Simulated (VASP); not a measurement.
# Rh (Pm-3m) in VASP: notebook

Runs on Rh. Level: PBE. Tasks: single point, relaxation of cell and atoms.

Program: VASP 6.6.1. These are calculated values, not measurements. Logs are shortened: lines on timing, memory, paths and dates and some standing lists are left out, and cuts for length are marked.

### Step 1. The cell of the first run

It takes space group Pm-3m (No. 221, cubic). The conventional cell has a = 2.586 Å, b = 2.586 Å, c = 2.586 Å, α = 90.00°, β = 90.00°, γ = 90.00°. Rh (site symmetry m-3m) has 6 Rh at 2.59 Å within 3.4 Å.

### Step 2. Single point, PBE (volume scaled by 1.06)

INCAR

```
PREC = Accurate
ENCUT = 520
EDIFF = 1E-6
ISMEAR = -1
SIGMA = 0.08
LREAL = F
LASPH = T
NELM = 80
ALGO = Normal
ISIF = 2
LWAVE = F
LCHARG = T
GGA = PE
LELF = T
LVHAR = T
NBANDS = 14
```

KPOINTS

```
Automatic mesh
0
Gamma
  14 14 14
```

POSCAR

```
Rh
1.0
    2.5858026830      0.0000000000      0.0000000000
    0.0000000000      2.5858026830      0.0000000000
    0.0000000000      0.0000000000      2.5858026830
Rh
1
Direct
    0.0000000000      0.0000000000      0.0000000000
```

Potentials or basis: VASP PAW PBE potentials, release 64 (Rh_pv).

Started as:

```console
$ cat potpaw_PBE.64/Rh_pv/POTCAR > POTCAR
$ mpirun -np 1 vasp_std > vasp.out
```

OUTCAR:

```text
PREC = Accurate
   ENCUT = 520
   EDIFF = 1E-6
   ISMEAR = -1
   LREAL = F
   LASPH = T
   NELM = 80
   ISIF = 2
   GGA = PE

 ion  position               nearest neighbor table
   1  0.000  0.000  0.000-

  LATTYP: Found a simple cubic cell.
 ALAT       =     2.5858026830

  Lattice vectors:

 A1 = (   2.5858026830,   0.0000000000,   0.0000000000)
 A2 = (   0.0000000000,   2.5858026830,   0.0000000000)
 A3 = (   0.0000000000,   0.0000000000,   2.5858026830)

Analysis of symmetry for initial positions (statically):
=====================================================================
 Subroutine PRICEL returns:
 Original cell was already a primitive cell.

 Routine SETGRP: Setting up the symmetry group for a
 simple cubic supercell.

 Subroutine GETGRP returns: Found 48 space group operations
 (whereof 48 operations were pure point group operations)
 out of a pool of 48 trial point group operations.

The static configuration has the point symmetry O_h .

Analysis of symmetry for dynamics (positions and initial velocities):
=====================================================================
 Subroutine PRICEL returns:
 Original cell was already a primitive cell.

 Routine SETGRP: Setting up the symmetry group for a
 simple cubic supercell.

 Subroutine GETGRP returns: Found 48 space group operations
 (whereof 48 operations were pure point group operations)
 out of a pool of 48 trial point group operations.

The dynamic configuration has the point symmetry O_h .

 Subroutine INISYM returns: Found 48 space group operations
 (whereof 48 operations are pure point group operations),
 and found     1 'primitive' translations

----------------------------------------------------------------------------------------

                                     Primitive cell

  volume of cell :      17.2896

  direct lattice vectors                    reciprocal lattice vectors
     2.585802683  0.000000000  0.000000000     0.386727111  0.000000000  0.000000000
     0.000000000  2.585802683  0.000000000     0.000000000  0.386727111  0.000000000
     0.000000000  0.000000000  2.585802683     0.000000000  0.000000000  0.386727111

  length of vectors
     2.585802683  2.585802683  2.585802683     0.386727111  0.386727111  0.386727111

  position of ions in fractional coordinates (direct lattice)
     0.000000000  0.000000000  0.000000000

  ion indices of the primitive-cell ions
   primitive index   ion index
                 1           1

[... 75 lines left out ...]
   IBRION =     -1    ionic relax: 0-MD 1-quasi-New 2-CG
   NFREE  =      0    steps in history (QN), initial steepest desc. (CG)
   ISIF   =      2    stress and relaxation
   ISYM   =      2    0-nonsym 1-usesym 2-fastsym
   POTIM  = 0.5000    time-step for ionic-motion
   TEBEG  =    0.0;   TEEND  =   0.0 temperature during run
   PSTRESS=    0.0 pullay stress
   NELECT =      15.0000    total number of electrons
   NUPDOWN=      -1.0000    fix difference up-down
   EMIN   =  10.00;   EMAX   =-10.00  energy-range for DOS
   EFERMI =   0.00;   METHOD = LEGACY
   ISMEAR =    -1;   SIGMA  =   0.08  broadening in eV -4-tet -1-fermi 0-gaus
   EFERMI_NEDOS =   21; number of points for ismear=-14 and -15
   IALGO  =     38    algorithm
   IMIX   =      4    mixing-type and parameters
     AMIX     =   0.40;   BMIX     =  1.00
     AMIX_MAG =   1.60;   BMIX_MAG =  1.00
  volume/ion in A,a.u.               =      17.29       116.68
  Fermi-wavevector in a.u.,A,eV,Ry     =   1.561385  2.950589 33.169937  2.437922
  Thomas-Fermi vector in A             =   2.664458
   LORBIT       =      0    0 simple, 1 ext, 2 COOP (PROOUT), +10 PAW based schemes
   GGA     = PE    functional components
[... 5 lines left out ...]
 non-spin polarized calculation
  energy-cutoff  :      520.00
  volume of cell :       17.29
 maximum number of plane-waves:       480
 NGX is ok and might be reduce to    20
   NGX =  9   NGY =  9   NGZ =  9

 number of electron      15.0000011 magnetization

 Free energy of the ion-electron system (eV)
  ---------------------------------------------------
  ext. energy  EPLUGINS =         0.00000000
  ---------------------------------------------------
  free energy    TOTEN  =        -6.46149979 eV

  energy without entropy =       -6.42304500  energy(sigma->0) =       -6.44227239

 E-fermi :   8.3162     XC(G=0): -12.4492

 val. band max:        8.3127916990   @ k =   0.3571   0.1429   0.1429
 cond. band min:       8.3208871258   @ k =   0.3571   0.3571   0.1429
 fundamental gap:      0.0080954268
 Fermi energy:         8.3162052303

 k-point     1 :       0.0000    0.0000    0.0000
  band No.  band energies     occupation
      1     -37.6034      2.00000
      2     -37.6034      2.00000
      3     -37.6034      2.00000
      4       1.9639      2.00000
      5       3.6568      2.00000
      6       3.6568      2.00000
      7       8.9837      0.00048
      8       8.9837      0.00048
      9       8.9837      0.00048
     10      24.6765      0.00000
     11      24.6765      0.00000
     12      24.6765      0.00000
     13      29.6596      0.00000
     14      31.5634      0.00000
[... 377 lines left out ...]
      1     -38.0483      2.00000
      2     -37.7850      2.00000
      3     -37.5449      2.00000
      4       4.2803      2.00000
      5       4.9455      2.00000
      6       6.0662      2.00000
      7       7.5279      1.99989
      8       8.3920      0.55862
      9       8.7841      0.00575
     10      16.7444      0.00000
     11      23.0667      0.00000
     12      27.4328      0.00000
     13      29.6718      0.00000
     14      30.6410      0.00000

 [... further k-points ...]

------------------------ aborting loop because EDIFF is reached ----------------------------------------

  FORCE on cell =-STRESS in cart. coord.  units (eV):
  Direction    XX          YY          ZZ          XY          YZ          ZX
  --------------------------------------------------------------------------------------
  -------------------------------------------------------------------------------------
  Total       -0.9881385     -0.9881385     -0.9881385      0.0000000     -0.0000000      0.0000000
  in kB      -91.5676922    -91.5676922    -91.5676922      0.0000000     -0.0000000      0.0000000
  external PRESSURE =     -91.5676922 kB  Pullay stress =       0.0000000 kB

 VOLUME and BASIS-vectors are now :
 -----------------------------------------------------------------------------
  energy-cutoff  :      520.00
  volume of cell :       17.29
      direct lattice vectors                 reciprocal lattice vectors
     2.585802683  0.000000000  0.000000000     0.386727111  0.000000000  0.000000000
     0.000000000  2.585802683  0.000000000     0.000000000  0.386727111  0.000000000
     0.000000000  0.000000000  2.585802683     0.000000000  0.000000000  0.386727111

 POSITION                                       TOTAL-FORCE (eV/Angst)
 -----------------------------------------------------------------------------------
      0.00000      0.00000      0.00000         0.000000      0.000000      0.000000
 -----------------------------------------------------------------------------------
    total drift:                                0.000000      0.000000      0.000000

  FREE ENERGIE OF THE ION-ELECTRON SYSTEM (eV)
  ---------------------------------------------------
  free  energy   TOTEN  =        -6.4614997870 eV

  energy  without entropy=       -6.4230449956  energy(sigma->0) =       -6.44227239
```

It took 14 s on 1 thread of Intel Xeon 6975P-C, shared host; peak memory 0.14 GiB.

What came out:

| Quantity | Value |
| --- | --- |
| Free energy | -6.4615 eV |
| Pressure | -9.2 GPa |

Caveat: the cell differs from its parent crystal (volume scaled by 1.06).

### Step 3. Relaxation of cell and atoms, PBE

This run uses another cell than the first one, of 15.75 Å³/atom, 0.911 times its volume.

INCAR

```
PREC = Accurate
ENCUT = 600
EDIFF = 1E-6
ISMEAR = -1
SIGMA = 0.08
LREAL = False
LASPH = True
NELM = 80
ALGO = Normal
ISIF = 3
LWAVE = False
LCHARG = False
GGA = PE
IBRION = 2
NSW = 100
EDIFFG = -0.005
```

KPOINTS is that of step 2.

POSCAR

```
Rh
1.0
    2.5065663020      0.0000000000      0.0000000000
    0.0000000000      2.5065663020      0.0000000000
    0.0000000000      0.0000000000      2.5065663020
Rh
1
Direct
    0.0000000000      0.0000000000      0.0000000000
```

Potentials or basis: VASP PAW PBE potentials, release 64 (Rh_pv).

Started as:

```console
$ cat potpaw_PBE.64/Rh_pv/POTCAR > POTCAR
$ mpirun -np 1 vasp_std > vasp.out
```

It took 28 s on 1 thread of Intel Xeon 6975P-C, shared host; peak memory 0.15 GiB.

The run converged. Its results:

| Quantity | Value |
| --- | --- |
| Free energy | -6.4896 eV |
| Relaxed volume | 16.31 Å³/atom |
| Relaxed cell | a = 2.536 Å, b = 2.536 Å, c = 2.536 Å, α = 90.00°, β = 90.00°, γ = 90.00° |
| Space group after relaxing (to 0.05 Å) | Pm-3m (No. 221) |
| Energy gained by relaxing | 11.6 meV/atom |
| Ionic steps | 4 |
| Pressure after relaxing | 0.0 GPa |

The path:
| step | energy change (eV) | largest force (eV/Å) | pressure (GPa) | volume (Å³) |
| --- | --- | --- | --- | --- |
| 1 | 0.0000 | 0.0000 | 6.95 | 15.75 |
| 2 | 0.0227 | 0.0000 | -9.91 | 17.36 |
| 3 | -0.0116 | 0.0000 | -0.11 | 16.32 |
| 4 | -0.0116 | 0.0000 | -0.04 | 16.31 |

Final structure:
```cif
data_structure
_symmetry_space_group_name_H-M 'P 1'
_symmetry_Int_Tables_number 1
_cell_length_a 2.5359
_cell_length_b 2.5359
_cell_length_c 2.5359
_cell_angle_alpha 90.000
_cell_angle_beta 90.000
_cell_angle_gamma 90.000
_cell_volume 16.31
loop_
_atom_site_label
_atom_site_type_symbol
_atom_site_fract_x
_atom_site_fract_y
_atom_site_fract_z
_atom_site_occupancy
Rh1 Rh 0.00000 0.00000 0.00000 1
```

Levels at points of the mesh, in eV from the Fermi level:
| k point | band 5 | band 6 | band 7 | band 8 | band 9 | band 10 |
| --- | --- | --- | --- | --- | --- | --- |
| (0.00, 0.00, 0.00) | -5.07 | -5.07 | 0.74 | 0.74 | 0.74 | 16.79 |
| (0.50, 0.00, 0.00) | -4.30 | -1.34 | -1.34 | 0.00 | 0.94 | 6.15 |
| (0.50, 0.50, 0.00) | -3.62 | -0.94 | -0.94 | 2.28 | 5.63 | 5.63 |
| (0.50, 0.50, 0.50) | -4.40 | -4.40 | 2.42 | 2.42 | 10.19 | 12.04 |
